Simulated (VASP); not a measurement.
# Fe (P6_3/mmc) in VASP: notebook

Runs on Fe. Level: PBEsol. Tasks: single point.

Everything below comes from runs of VASP 6.6.1. Logs are shortened: lines on timing, memory, paths and dates and some standing lists are left out, and cuts for length are marked.

## (1) The cell of the first run

The structure is hexagonal, space group P6_3/mmc (No. 194). Conventional cell: a = 2.401 Å, b = 2.401 Å, c = 3.790 Å, α = 90.00°, β = 90.00°, γ = 120.00°. Fe (site symmetry -6m2) has 12 Fe at 2.35 to 2.40 Å within 3.1 Å.

This isn't the form of Fe at room conditions, which is bcc.

## (2) Single point, PBEsol (9.46 Å³/atom)

INCAR

```
ALGO     = Normal         # electronic algorithm
EDIFF    = 1E-6           # SCF threshold, eV
ENCUT    = 520            # plane-wave cutoff, eV
GGA      = PS             # functional
ISIF     = 2              # what is computed and relaxed
ISMEAR   = -1             # smearing method
LASPH    = T              # aspherical terms in the spheres
LCHARG   = T              # write CHGCAR
LELF     = T              # ELF
LREAL    = F              # projectors in reciprocal space
LVHAR    = T            
LWAVE    = F              # write WAVECAR
NBANDS   = 15             # bands
NELM     = 60             # most SCF steps
PREC     = Accurate       # precision mode
SIGMA    = 0.08           # smearing width, eV
```

KPOINTS

```
k-points
0
Gamma
  17 17 10
```

POSCAR

```
Fe
1.0
    2.4012595311      0.0000000000      0.0000000000
   -1.2006297656      2.0795517550      0.0000000000
    0.0000000000      0.0000000000      3.7900100715
Fe
2
Direct
    0.3333333333      0.6666666667      0.2500000000
    0.6666666667      0.3333333333      0.7500000000
```

Potentials or basis: VASP PAW PBE potentials, release 64 (Fe).

Run with:

```
$ cat potpaw_PBE.64/Fe/POTCAR > POTCAR
$ mpirun -np 1 vasp_std > vasp.out
```

OUTCAR:

```text
EDIFF = 1E-6
   ENCUT = 520
   GGA = PS
   ISIF = 2
   ISMEAR = -1
   LASPH = T
   LREAL = F
   NELM = 60
   PREC = Accurate

 ion  position               nearest neighbor table
   1  0.333  0.667  0.250-   2 2.35   2 2.35   2 2.35   2 2.35   2 2.35   2 2.35
   2  0.667  0.333  0.750-   1 2.35   1 2.35   1 2.35   1 2.35   1 2.35   1 2.35

  LATTYP: Found a hexagonal cell.
 ALAT       =     2.4012595311
 C/A-ratio  =     1.5783425417

  Lattice vectors:

 A1 = (   2.4012595311,   0.0000000000,   0.0000000000)
 A2 = (  -1.2006297656,   2.0795517550,   0.0000000000)
 A3 = (   0.0000000000,   0.0000000000,   3.7900100715)

Analysis of symmetry for initial positions (statically):
=====================================================================
 Subroutine PRICEL returns:
 Original cell was already a primitive cell.

 Routine SETGRP: Setting up the symmetry group for a
 hexagonal supercell.

 Subroutine GETGRP returns: Found 24 space group operations
 (whereof 12 operations were pure point group operations)
 out of a pool of 24 trial point group operations.

The static configuration has the point symmetry D_3d.
 The point group associated with its full space group is D_6h.

Analysis of symmetry for dynamics (positions and initial velocities):
=====================================================================
 Subroutine PRICEL returns:
 Original cell was already a primitive cell.

 Routine SETGRP: Setting up the symmetry group for a
 hexagonal supercell.

 Subroutine GETGRP returns: Found 24 space group operations
 (whereof 12 operations were pure point group operations)
 out of a pool of 24 trial point group operations.

The dynamic configuration has the point symmetry D_3d.
 The point group associated with its full space group is D_6h.

 Subroutine INISYM returns: Found 24 space group operations
 (whereof 12 operations are pure point group operations),
 and found     1 'primitive' translations

----------------------------------------------------------------------------------------

                                     Primitive cell

  volume of cell :      18.9256

  direct lattice vectors                    reciprocal lattice vectors
     2.401259531  0.000000000  0.000000000     0.416448113  0.240436430  0.000000000
    -1.200629766  2.079551755  0.000000000     0.000000000  0.480872860  0.000000000
     0.000000000  0.000000000  3.790010071     0.000000000  0.000000000  0.263851542

  length of vectors
     2.401259531  2.401259531  3.790010071     0.480872860  0.480872860  0.263851542

[... 91 lines left out ...]
   NELECT =      16.0000    total number of electrons
   NUPDOWN=      -1.0000    fix difference up-down
   EMIN   =  10.00;   EMAX   =-10.00  energy-range for DOS
   EFERMI =   0.00;   METHOD = LEGACY
   ISMEAR =    -1;   SIGMA  =   0.08  broadening in eV -4-tet -1-fermi 0-gaus
   EFERMI_NEDOS =   21; number of points for ismear=-14 and -15
   IALGO  =     38    algorithm
   IMIX   =      4    mixing-type and parameters
     AMIX     =   0.40;   BMIX     =  1.00
     AMIX_MAG =   1.60;   BMIX_MAG =  1.00
  volume/ion in A,a.u.               =       9.46        63.86
  Fermi-wavevector in a.u.,A,eV,Ry     =   1.547979  2.925256 32.602815  2.396239
  Thomas-Fermi vector in A             =   2.652995
   LORBIT       =      0    0 simple, 1 ext, 2 COOP (PROOUT), +10 PAW based schemes
   GGA     = PS    functional components
   LHFCALC =     F    Hartree Fock is set to
   AEXX    =    0.0000 exact exchange contribution
   IVDW    =     0    specifies the selected vdW correction
   LEPSILON=     F    determine dielectric tensor
   LRPA    =     F    only Hartree local field effects (RPA)
 non-spin polarized calculation
  energy-cutoff  :      520.00
  volume of cell :       18.93
 maximum number of plane-waves:       537
 NGX is ok and might be reduce to    18
   NGX =  9   NGY =  9   NGZ = 15

 number of electron      15.9999996 magnetization

 Free energy of the ion-electron system (eV)
  ---------------------------------------------------
  ext. energy  EPLUGINS =         0.00000000
  ---------------------------------------------------
  free energy    TOTEN  =       -17.86988398 eV

  energy without entropy =      -17.81963914  energy(sigma->0) =      -17.84476156

 E-fermi :   7.6209     XC(G=0): -14.3912

 val. band max:        7.6194823656   @ k =   0.2941   0.0000   0.0000
 cond. band min:       7.6283091645   @ k =   0.2941   0.0000   0.1000
 fundamental gap:      0.0088267989
 Fermi energy:         7.6208672163

 k-point     1 :       0.0000    0.0000    0.0000
  band No.  band energies     occupation
      1      -1.7776      2.00000
      2       2.1906      2.00000
      3       5.7627      2.00000
      4       5.7627      2.00000
      5       5.9225      2.00000
      6       6.2918      2.00000
      7       6.2918      2.00000
      8       6.6679      1.99999
      9       6.6679      1.99999
     10       8.1802      0.00184
     11       8.4159      0.00010
     12       8.4159      0.00010
     13      17.1733      0.00000
     14      30.0791      0.00000
[... 401 lines left out ...]
      2       3.5693      2.00000
      3       3.9204      2.00000
      4       4.1042      2.00000
      5       5.5016      2.00000
      6       5.9438      2.00000
      7       6.3808      2.00000
      8       7.0971      1.99714
      9       7.7377      0.37665
     10       8.3291      0.00029
     11       8.6590      0.00000
     12      15.4662      0.00000
     13      17.5309      0.00000
     14      21.7599      0.00000
     15      22.6419      0.00000

 [... further k-points ...]

------------------------ aborting loop because EDIFF is reached ----------------------------------------

  FORCE on cell =-STRESS in cart. coord.  units (eV):
  Direction    XX          YY          ZZ          XY          YZ          ZX
  --------------------------------------------------------------------------------------
  -------------------------------------------------------------------------------------
  Total        1.4234501      1.4234501      1.5864435     -0.0000000     -0.0000000      0.0000000
  in kB      120.5046044    120.5046044    134.3030838     -0.0000000     -0.0000000      0.0000000
  external PRESSURE =     125.1040976 kB  Pullay stress =       0.0000000 kB

 VOLUME and BASIS-vectors are now :
 -----------------------------------------------------------------------------
  energy-cutoff  :      520.00
  volume of cell :       18.93
      direct lattice vectors                 reciprocal lattice vectors
     2.401259531  0.000000000  0.000000000     0.416448113  0.240436430  0.000000000
    -1.200629766  2.079551755  0.000000000     0.000000000  0.480872860  0.000000000
     0.000000000  0.000000000  3.790010071     0.000000000  0.000000000  0.263851542

 POSITION                                       TOTAL-FORCE (eV/Angst)
 -----------------------------------------------------------------------------------
     -0.00000      1.38637      0.94750         0.000000      0.000000      0.000000
      1.20063      0.69318      2.84251        -0.000000     -0.000000      0.000000
 -----------------------------------------------------------------------------------
    total drift:                                0.000000      0.000000     -0.000000

  FREE ENERGIE OF THE ION-ELECTRON SYSTEM (eV)
  ---------------------------------------------------
  free  energy   TOTEN  =       -17.8698839759 eV

  energy  without entropy=      -17.8196391383  energy(sigma->0) =      -17.84476156
```

OSZICAR:

```text
N       E                     dE             d eps       ncg     rms          rms(c)
DAV:   1     0.758509531886E+02    0.75851E+02   -0.71778E+03  6028   0.145E+03
DAV:   2    -0.192820987845E+02   -0.95133E+02   -0.84675E+02  5940   0.248E+02
DAV:   3    -0.212527035086E+02   -0.19706E+01   -0.18985E+01  7235   0.516E+01
DAV:   4    -0.212646769218E+02   -0.11973E-01   -0.11972E-01  7025   0.350E+00
DAV:   5    -0.212648283309E+02   -0.15141E-03   -0.15141E-03  7403   0.385E-01    0.199E+01
DAV:   6    -0.180607460543E+02    0.32041E+01   -0.11941E+01  6703   0.754E+01    0.181E+00
DAV:   7    -0.179143251519E+02    0.14642E+00   -0.68249E-01  7116   0.161E+01    0.110E+00
DAV:   8    -0.178835667876E+02    0.30758E-01   -0.39134E-03  8949   0.939E-01    0.548E-01
DAV:   9    -0.178698675566E+02    0.13699E-01   -0.24421E-03  8793   0.598E-01    0.631E-02
DAV:  10    -0.178698988289E+02   -0.31272E-04   -0.15284E-04  7652   0.207E-01    0.375E-02
DAV:  11    -0.178698834957E+02    0.15333E-04   -0.98309E-06  7982   0.702E-02    0.408E-03
DAV:  12    -0.178698839759E+02   -0.48021E-06   -0.47713E-07  4078   0.875E-03
   1 F= -.17869884E+02 E0= -.17844762E+02  d E =-.502448E-01
```

stdout:

```text
POSCAR found type information on POSCAR Fe
 POSCAR found :  1 types and       2 ions
 scaLAPACK will be used
 -----------------------------------------------------------------------------
|                                                                             |
|                                                                             |
|     You enforced a specific xc type in the INCAR file but a different       |
|     I HOPE YOU KNOW WHAT YOU ARE DOING!                                     |
|                                                                             |
 -----------------------------------------------------------------------------

 LDA part: xc-table for (Slater+PW92), standard interpolation
 POSCAR, INCAR and KPOINTS ok, starting setup
 FFT: planning ... GRIDC
 FFT: planning ... GRID_SOFT
 FFT: planning ... GRID
 WAVECAR not read
 entering main loop
```

It took 52 s on 1 thread of Intel Xeon 8259CL, shared host; peak memory 0.16 GiB.

What came out:

| Item | Value |
| --- | --- |
| Free energy | -17.8699 eV |
| Pressure | 12.5 GPa |
| Band gap on the k mesh | zero (bands 8 and 9 overlap by 2.04 eV) |

Stress tensor (GPa, compression positive):
```
12.05  0.00  0.00
 0.00 12.05  0.00
 0.00  0.00 13.43
```

Caveat: the cell stands under pressure; the PAW data sets were made with another functional, which shifts forces and pressure a little; the run has no spin polarisation. Spin polarisation is off, so any magnetic state and its effect on volume and gap are missing.

## (3) Single point, PBEsol (zz strain of -3 %)

INCAR

```
PREC = Accurate ; ENCUT = 520
EDIFF = 1E-6 ; ISMEAR = -1
SIGMA = 0.08 ; LREAL = F
LASPH = T ; NELM = 80
ALGO = Normal ; ISIF = 2
LWAVE = F ; LCHARG = F
GGA = PS ; NBANDS = 15
```

KPOINTS

```
regular mesh
0
Gamma
  17 17 10
```

POSCAR

```
Fe
1.0
    2.4341575853      0.0000000000      0.0000000000
   -1.2170787927      2.1080423057      0.0000000000
    0.0000000000      0.0000000000      3.7266764359
Fe
2
Direct
    0.3333333333      0.6666666667      0.2500000000
    0.6666666667      0.3333333333      0.7500000000
```

Potentials or basis: VASP PAW PBE potentials, release 64 (Fe).

Run with:

```
$ cat potpaw_PBE.64/Fe/POTCAR > POTCAR
$ mpirun -np 1 vasp_std > vasp.out
```

It took 72 s on 1 thread of Intel Xeon 8259CL, shared host; peak memory 0.16 GiB.

Results (log left out):

* Free energy: -17.8608 eV
* Pressure: 9.3 GPa
* Band gap on the k mesh: zero (bands 8 and 9 overlap by 1.98 eV)

Stress tensor (GPa, compression positive):
```
 3.67  0.00  0.00
 0.00  3.67  0.00
 0.00  0.00 20.59
```

Levels at points of the mesh, in eV from the Fermi level:
```
           k point  band 4  band 5  band 6  band 7  band 8  band 9  band 10  band 11  band 12  band 13
(0.00, 0.00, 0.00)   -1.86   -1.46   -1.28   -1.28   -1.10   -1.10     0.79     0.79     0.98     9.89
(0.00, 0.00, 0.50)   -2.12   -2.05   -2.05   -2.05   -2.05    0.38     0.38     0.38     0.38    18.68
```

Caveat: the cell differs from its parent crystal (zz strain of -3 %); the cell stands under pressure; the PAW data sets were made with another functional, which shifts forces and pressure a little; the run has no spin polarisation. Spin polarisation is off, so any magnetic state and its effect on volume and gap are missing.

## (4) Single point, PBEsol (zz strain of -2 %)

INCAR

```
SYSTEM = Fe
  PREC = Accurate
  ENCUT = 520
  EDIFF = 1E-7
  ISMEAR = -1
  SIGMA = 0.08
  LREAL = .FALSE.
  LASPH = .TRUE.
  NELM = 80
  ALGO = Normal
  ISIF = 2
  LWAVE = .FALSE.
  LCHARG = .TRUE.
  GGA = PS
  LELF = .TRUE.
  LVHAR = .TRUE.
  NBANDS = 15
```

KPOINTS

```
regular mesh
0
G
  17 17 10
  0 0 0
```

Changes to POSCAR since step 3:

```diff
@@ -4,3 +4,3 @@
    -1.2170787927      2.1080423057      0.0000000000
-    0.0000000000      0.0000000000      3.7266764359
+    0.0000000000      0.0000000000      3.7650957806
 Fe
```

Potentials or basis: VASP PAW PBE potentials, release 64 (Fe).

Run with:

```
$ cat potpaw_PBE.64/Fe/POTCAR > POTCAR
$ mpirun -np 1 vasp_std > vasp.out
```

OUTCAR:

```text
SYSTEM = Fe
   PREC = Accurate
   ENCUT = 520
   EDIFF = 1E-7
   ISMEAR = -1
   LREAL = .FALSE.
   LASPH = .TRUE.
   NELM = 80
   ISIF = 2
   GGA = PS

 ion  position               nearest neighbor table
   1  0.333  0.667  0.250-   2 2.35   2 2.35   2 2.35   2 2.35   2 2.35   2 2.35
   2  0.667  0.333  0.750-   1 2.35   1 2.35   1 2.35   1 2.35   1 2.35   1 2.35

  LATTYP: Found a hexagonal cell.
 ALAT       =     2.4341575853
 C/A-ratio  =     1.5467756908

  Lattice vectors:

 A1 = (   2.4341575853,   0.0000000000,   0.0000000000)
 A2 = (  -1.2170787927,   2.1080423057,   0.0000000000)
 A3 = (   0.0000000000,   0.0000000000,   3.7650957806)

Analysis of symmetry for initial positions (statically):
=====================================================================
 Subroutine PRICEL returns:
 Original cell was already a primitive cell.

 Routine SETGRP: Setting up the symmetry group for a
 hexagonal supercell.

 Subroutine GETGRP returns: Found 24 space group operations
 (whereof 12 operations were pure point group operations)
 out of a pool of 24 trial point group operations.

The static configuration has the point symmetry D_3d.
[... 177 lines left out ...]
      6       6.1011      2.00000
      7       6.1011      2.00000
      8       6.3418      1.99999
      9       6.3418      1.99999
     10       8.1471      0.00013
     11       8.1471      0.00013
     12       8.1978      0.00007
     13      17.0014      0.00000
     14      29.3950      0.00000
[... 401 lines left out ...]
      2       3.3642      2.00000
      3       3.8021      2.00000
      4       3.9360      2.00000
      5       5.2734      2.00000
      6       5.8146      2.00000
      7       6.1501      2.00000
      8       6.9590      1.98877
      9       7.4385      0.61268
     10       8.0187      0.00063
     11       8.4309      0.00000
     12      15.2311      0.00000
     13      17.3207      0.00000
     14      21.0502      0.00000
     15      21.9020      0.00000

 [... further k-points ...]

------------------------ aborting loop because EDIFF is reached ----------------------------------------

  FORCE on cell =-STRESS in cart. coord.  units (eV):
  Direction    XX          YY          ZZ          XY          YZ          ZX
  --------------------------------------------------------------------------------------
  -------------------------------------------------------------------------------------
  Total        0.1986721      0.1986721      1.5512037     -0.0000000      0.0000000      0.0000000
  in kB       16.4756851     16.4756851    128.6398090     -0.0000000      0.0000000      0.0000000
  external PRESSURE =      53.8637264 kB  Pullay stress =       0.0000000 kB

 VOLUME and BASIS-vectors are now :
 -----------------------------------------------------------------------------
  energy-cutoff  :      520.00
  volume of cell :       19.32
      direct lattice vectors                 reciprocal lattice vectors
     2.434157585  0.000000000  0.000000000     0.410819746  0.237186891  0.000000000
    -1.217078793  2.108042306  0.000000000     0.000000000  0.474373781  0.000000000
     0.000000000  0.000000000  3.765095781     0.000000000  0.000000000  0.265597493

 POSITION                                       TOTAL-FORCE (eV/Angst)
 -----------------------------------------------------------------------------------
     -0.00000      1.40536      0.94127         0.000000      0.000000      0.000000
      1.21708      0.70268      2.82382        -0.000000     -0.000000      0.000000
 -----------------------------------------------------------------------------------
    total drift:                                0.000000     -0.000000     -0.000000

  FREE ENERGIE OF THE ION-ELECTRON SYSTEM (eV)
  ---------------------------------------------------
  free  energy   TOTEN  =       -17.8813085171 eV

  energy  without entropy=      -17.8301171154  energy(sigma->0) =      -17.85571282
```

OSZICAR:

```text
N       E                     dE             d eps       ncg     rms          rms(c)
DAV:   1     0.746072037127E+02    0.74607E+02   -0.72835E+03  6068   0.145E+03
DAV:   2    -0.193376991631E+02   -0.93945E+02   -0.83875E+02  5940   0.246E+02
DAV:   3    -0.213090085969E+02   -0.19713E+01   -0.19035E+01  7116   0.515E+01
DAV:   4    -0.213208648070E+02   -0.11856E-01   -0.11855E-01  7144   0.341E+00
DAV:   5    -0.213210136473E+02   -0.14884E-03   -0.14884E-03  7242   0.379E-01    0.195E+01
DAV:   6    -0.180871396313E+02    0.32339E+01   -0.12542E+01  6598   0.768E+01    0.206E+00
DAV:   7    -0.179248477208E+02    0.16229E+00   -0.76757E-01  7046   0.172E+01    0.106E+00
DAV:   8    -0.178954534431E+02    0.29394E-01   -0.42449E-03  8933   0.101E+00    0.535E-01
DAV:   9    -0.178812932545E+02    0.14160E-01   -0.24628E-03  8865   0.602E-01    0.654E-02
DAV:  10    -0.178813264805E+02   -0.33226E-04   -0.17236E-04  7572   0.230E-01    0.394E-02
DAV:  11    -0.178813079794E+02    0.18501E-04   -0.13185E-05  7771   0.812E-02    0.300E-03
DAV:  12    -0.178813082094E+02   -0.23005E-06   -0.72988E-07  6745   0.108E-02    0.184E-03
DAV:  13    -0.178813083476E+02   -0.13816E-06   -0.11343E-08  3678   0.152E-03    0.527E-04
DAV:  14    -0.178813085214E+02   -0.17375E-06   -0.26186E-09  3418   0.547E-04    0.685E-05
DAV:  15    -0.178813085171E+02    0.42639E-08   -0.37833E-10  3334   0.229E-04
   1 F= -.17881309E+02 E0= -.17855713E+02  d E =-.511914E-01
```

Run time: 100 s. Hardware: 1 thread of Intel Xeon 8259CL, shared host; peak memory 0.16 GiB.

Results:

```yaml
Free_energy: -17.8813 eV
Pressure: 5.4 GPa
Band_gap_on_the_k_mesh: zero (bands 8 and 9 overlap by 1.93 eV)
```

Levels at points of the mesh, in eV from the Fermi level:
```
           k point  band 6  band 7  band 8  band 9  band 10  band 11
(0.00, 0.00, 0.00)   -1.27   -1.27   -1.03   -1.03     0.77     0.77
(0.00, 0.00, 0.50)   -1.99   -1.99   -1.99    0.36     0.36     0.36
```

Caveat: the cell differs from its parent crystal (zz strain of -2 %); the cell stands under pressure; the PAW data sets were made with another functional, which shifts forces and pressure a little; the run has no spin polarisation.

## (5) The runs side by side

| cell | gap on the mesh (eV) | pressure (GPa) |
| --- | --- | --- |
| a = 2.401, b = 2.401, c = 3.790 Å, angles 90.0, 90.0, 120.0°, 2 atoms | none | 12.5 |
| a = 2.434, b = 2.434, c = 3.727 Å, angles 90.0, 90.0, 120.0°, 2 atoms | none | 9.3 |
| a = 2.434, b = 2.434, c = 3.765 Å, angles 90.0, 90.0, 120.0°, 2 atoms | none | 5.4 |

Alike in all rows: task single point; level PBEsol; potentials or basis VASP PAW PBE potentials, release 64 (Fe); no spin polarisation; k mesh 17 × 17 × 10; cutoff (eV) 520; smearing fermi-dirac 0.08 eV.

Caveats: the cell stands under pressure; the PAW data sets were made with another functional, which shifts forces and pressure a little; the run has no spin polarisation.

Absolute energies hang on the potentials; compare differences alone.
